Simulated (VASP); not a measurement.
# Mn2AlS2 (Cmmm) in VASP: single point with r2SCAN

Aim: the single point of Mn2AlS2 with r2SCAN.

All numbers are computed with VASP 6.6.1; they aren't measurements. Logs are shortened: lines on timing, memory, paths and dates and some standing lists are left out, and cuts for length are marked.

### 1 The cell of the first run

It takes space group Cmmm (No. 65, orthorhombic). Conventional cell: a = 3.392 Å, b = 12.831 Å, c = 3.363 Å, α = 90.00°, β = 90.00°, γ = 90.00°. Within 3.3 Å of Mn (site symmetry m2m) lie 6 S at 2.51 to 2.54 Å and 4 Al at 3.03 Å and 2 Mn at 3.19 Å. Al (site symmetry mmm) has 2 S at 2.65 Å and 8 Mn at 3.03 Å and 4 Al at 3.36 to 3.39 Å within 3.5 Å. Within 2.7 Å of S (site symmetry m2m) lie 2 S at 2.03 Å and 6 Mn at 2.51 to 2.54 Å and 1 Al at 2.65 Å.

### 2 Single point, r2SCAN

Contents of POSCAR:

```
Mn2AlS2
1.0
    3.3920000000      0.0000000000      0.0000000000
    1.6960000000     -6.4154480000      0.0000000000
    0.0000000000      0.0000000000     -3.3631710000
Mn Al S
2 1 2
Direct
    0.1449100000      0.7101800000      0.0000000000
    0.8550900000      0.2898200000      0.0000000000
    0.5000000000      0.0000000000      0.5000000000
    0.2937000000      0.4126000000      0.5000000000
    0.7063000000      0.5874000000      0.5000000000
```

Contents of INCAR.step1:

```
SYSTEM = Mn2AlS2
  PREC = Accurate
  ENCUT = 550
  ISMEAR = -1
  SIGMA = 0.1
  LREAL = .FALSE.
  LASPH = .TRUE.
  NELM = 120
  NBANDS = 28
  GGA = PE
  ALGO = Normal
  EDIFF = 1E-5
  LWAVE = .TRUE.
  LCHARG = .FALSE.
  GGA_COMPAT = .FALSE.
```

Contents of INCAR.step2:

```
SYSTEM = Mn2AlS2
  PREC = Accurate
  ENCUT = 550
  EDIFF = 1E-6
  ISMEAR = -1
  SIGMA = 0.1
  LREAL = .FALSE.
  LASPH = .TRUE.
  NELM = 120
  ALGO = Normal
  ISIF = 2
  LWAVE = .FALSE.
  LCHARG = .FALSE.
  METAGGA = R2SCAN
  LMIXTAU = .TRUE.
  NBANDS = 28
  ISTART = 1
  GGA_COMPAT = .FALSE.
```

Contents of KPOINTS:

```
Automatic mesh
0
G
  8 8 8
  0 0 0
```

Potentials or basis: VASP PAW PBE potentials, release 64 (Mn_pv, Al, S).

On the command line:

```sh
$ cat potpaw_PBE.64/Mn_pv/POTCAR potpaw_PBE.64/Al/POTCAR potpaw_PBE.64/S/POTCAR > POTCAR
$ cp INCAR.step1 INCAR
$ mpirun -np 1 vasp_std > vasp.out
$ cp INCAR.step2 INCAR
$ mpirun -np 1 vasp_std > vasp.out
```

OUTCAR:

```text
SYSTEM = Mn2AlS2
   PREC = Accurate
   ENCUT = 550
   EDIFF = 1E-6
   ISMEAR = -1
   LREAL = .FALSE.
   LASPH = .TRUE.
   NELM = 120
   ISIF = 2
   METAGGA = R2SCAN
   ISTART = 1

 ion  position               nearest neighbor table
   1  0.145  0.710  0.000-   5 2.51   5 2.51   5 2.51   5 2.51   4 2.54   4 2.54   3 3.03   3 3.03
                             3 3.03   3 3.03
   2  0.855  0.290  0.000-   4 2.51   4 2.51   4 2.51   4 2.51   5 2.54   5 2.54   3 3.03   3 3.03
                             3 3.03   3 3.03
   3  0.500  0.000  0.500-   4 2.65   5 2.65   1 3.03   2 3.03   1 3.03   2 3.03   1 3.03   1 3.03
                             2 3.03   2 3.03
   4  0.294  0.413  0.500-   5 2.03   5 2.03   2 2.51   2 2.51   2 2.51   2 2.51   1 2.54   1 2.54
                             3 2.65
   5  0.706  0.587  0.500-   4 2.03   4 2.03   1 2.51   1 2.51   1 2.51   1 2.51   2 2.54   2 2.54
                             3 2.65

  LATTYP: Found a base centered orthorhombic cell.
 ALAT       =     3.3920000000
 B/A-ratio  =     3.7826933962
 C/A-ratio  =     0.9915008844

  Lattice vectors:

 A1 = (   1.6960000000,   6.4154480000,   0.0000000000)
 A2 = (   1.6960000000,  -6.4154480000,   0.0000000000)
 A3 = (   0.0000000000,   0.0000000000,  -3.3631710000)

Analysis of symmetry for initial positions (statically):
=====================================================================
 Subroutine PRICEL returns:
 Original cell was already a primitive cell.

 Routine SETGRP: Setting up the symmetry group for a
 base centered orthorhombic supercell.

 Subroutine GETGRP returns: Found  8 space group operations
 (whereof  8 operations were pure point group operations)
 out of a pool of  8 trial point group operations.

The static configuration has the point symmetry D_2h.

Analysis of symmetry for dynamics (positions and initial velocities):
=====================================================================
 Subroutine PRICEL returns:
 Original cell was already a primitive cell.

 Routine SETGRP: Setting up the symmetry group for a
 base centered orthorhombic supercell.

 Subroutine GETGRP returns: Found  8 space group operations
 (whereof  8 operations were pure point group operations)
 out of a pool of  8 trial point group operations.

The dynamic configuration has the point symmetry D_2h.

 Subroutine INISYM returns: Found  8 space group operations
[... 96 lines left out ...]
   ICHARG =      0    charge: 1-file 2-atom 10-const
   ISPIN  =      1    spin polarized calculation?
   LNONCOLLINEAR =      F non collinear calculations
   LSORBIT =      F    spin-orbit coupling
   LASPH  =      T    aspherical Exc in radial PAW
   ENCUT  =  550.0 eV  40.42 Ry    6.36 a.u.   6.49 12.69  6.43*2*pi/ulx,y,z
   NELM   =    120;   NELMIN=  2; NELMDL=  0     # of ELM steps
   EDIFF  = 0.1E-05   stopping-criterion for ELM
   LREAL  =      F    real-space projection
   EDIFFG = 0.1E-04   stopping-criterion for IOM
   NSW    =      0    number of steps for IOM
   IBRION =     -1    ionic relax: 0-MD 1-quasi-New 2-CG
   NFREE  =      0    steps in history (QN), initial steepest desc. (CG)
   ISIF   =      2    stress and relaxation
   ISYM   =      2    0-nonsym 1-usesym 2-fastsym
   POTIM  = 0.5000    time-step for ionic-motion
   TEBEG  =    0.0;   TEEND  =   0.0 temperature during run
   PSTRESS=    0.0 pullay stress
   NELECT =      41.0000    total number of electrons
   NUPDOWN=      -1.0000    fix difference up-down
   EMIN   =  10.00;   EMAX   =-10.00  energy-range for DOS
   EFERMI =   0.00;   METHOD = LEGACY
   ISMEAR =    -1;   SIGMA  =   0.10  broadening in eV -4-tet -1-fermi 0-gaus
   EFERMI_NEDOS =   21; number of points for ismear=-14 and -15
   IALGO  =     38    algorithm
   IMIX   =      4    mixing-type and parameters
     AMIX     =   0.40;   BMIX     =  1.00
     AMIX_MAG =   1.60;   BMIX_MAG =  1.00
  volume/ion in A,a.u.               =      14.64        98.78
  Fermi-wavevector in a.u.,A,eV,Ry     =   1.349560  2.550299 24.780456  1.821312
  Thomas-Fermi vector in A             =   2.477137
   LORBIT       =      0    0 simple, 1 ext, 2 COOP (PROOUT), +10 PAW based schemes
   METAGGA = R2SCAN    functional components
   LHFCALC =     F    Hartree Fock is set to
   AEXX    =    0.0000 exact exchange contribution
   IVDW    =     0    specifies the selected vdW correction
   LEPSILON=     F    determine dielectric tensor
   LRPA    =     F    only Hartree local field effects (RPA)
 non-spin polarized calculation
  energy-cutoff  :      550.00
  volume of cell :       73.19
 maximum number of plane-waves:      2170
 NGX is ok and might be reduce to    28
   NGX = 13   NGY = 25   NGZ = 13

 number of electron      40.9999998 magnetization

 Free energy of the ion-electron system (eV)
  ---------------------------------------------------
  ext. energy  EPLUGINS =         0.00000000
  ---------------------------------------------------
  free energy    TOTEN  =       -45.16769845 eV

  energy without entropy =      -44.83162160  energy(sigma->0) =      -44.99966002

 E-fermi :   8.9547     XC(G=0): -12.2629

 val. band max:        8.9527452001   @ k =   0.5000   0.1250   0.2500
 cond. band min:       8.9554821301   @ k =  -0.1250   0.3750   0.5000
 fundamental gap:      0.0027369301
 Fermi energy:         8.9546893431

 k-point     1 :       0.0000    0.0000    0.0000
  band No.  band energies     occupation
      1     -40.6298      2.00000
      2     -40.6257      2.00000
      3     -40.5827      2.00000
      4     -40.5753      2.00000
      5     -40.5285      2.00000
      6     -40.5018      2.00000
[... 733 lines left out ...]
     27      12.2509      0.00000
     28      12.9042      0.00000

 [... further k-points ...]
[... 5 lines left out ...]
  --------------------------------------------------------------------------------------
  -------------------------------------------------------------------------------------
  Total        6.7350727      0.3114524    -10.8240998      0.0000000      0.0000000      0.0000000
  in kB      147.4419572      6.8182125   -236.9575694      0.0000000      0.0000000      0.0000000
  external PRESSURE =     -27.5657999 kB  Pullay stress =       0.0000000 kB

 VOLUME and BASIS-vectors are now :
 -----------------------------------------------------------------------------
  energy-cutoff  :      550.00
  volume of cell :       73.19
      direct lattice vectors                 reciprocal lattice vectors
     3.392000000  0.000000000  0.000000000     0.294811321  0.077936880  0.000000000
     1.696000000 -6.415448000  0.000000000     0.000000000 -0.155873760  0.000000000
     0.000000000  0.000000000 -3.363171000     0.000000000  0.000000000 -0.297338434

 POSITION                                       TOTAL-FORCE (eV/Angst)
 -----------------------------------------------------------------------------------
      1.69600     -4.55612      0.00000        -0.000000     -0.424754     -0.000000
      3.39200     -1.85933      0.00000         0.000000      0.424754      0.000000
      1.69600      0.00000     -1.68159         0.000000      0.000000      0.000000
      1.69600     -2.64701     -1.68159         0.000000      5.792194      0.000000
      3.39200     -3.76843     -1.68159         0.000000     -5.792194      0.000000
 -----------------------------------------------------------------------------------
    total drift:                                0.000000     -0.000000      0.000000

  FREE ENERGIE OF THE ION-ELECTRON SYSTEM (eV)
  ---------------------------------------------------
  free  energy   TOTEN  =       -45.1676984474 eV

  energy  without entropy=      -44.8316215951  energy(sigma->0) =      -44.99966002
```

It took 25 min on 1 thread of Intel Xeon 8259CL, shared host; peak memory 0.36 GiB.

Results:

```
Free energy   : -45.1677 eV
Pressure      : -2.8 GPa
Largest force : 5.792 eV/Å
```

Forces on the atoms (eV/Å):
```
Mn   0.000 -0.425  0.000
Mn   0.000  0.425  0.000
Al   0.000  0.000  0.000
S    0.000  5.792  0.000
S    0.000 -5.792  0.000
```

Stress tensor (GPa, compression positive):
```
 14.74   0.00   0.00
  0.00   0.68   0.00
  0.00   0.00 -23.70
```

Caveat: the PAW data sets were made with another functional, which shifts forces and pressure a little; the run has no spin polarisation.
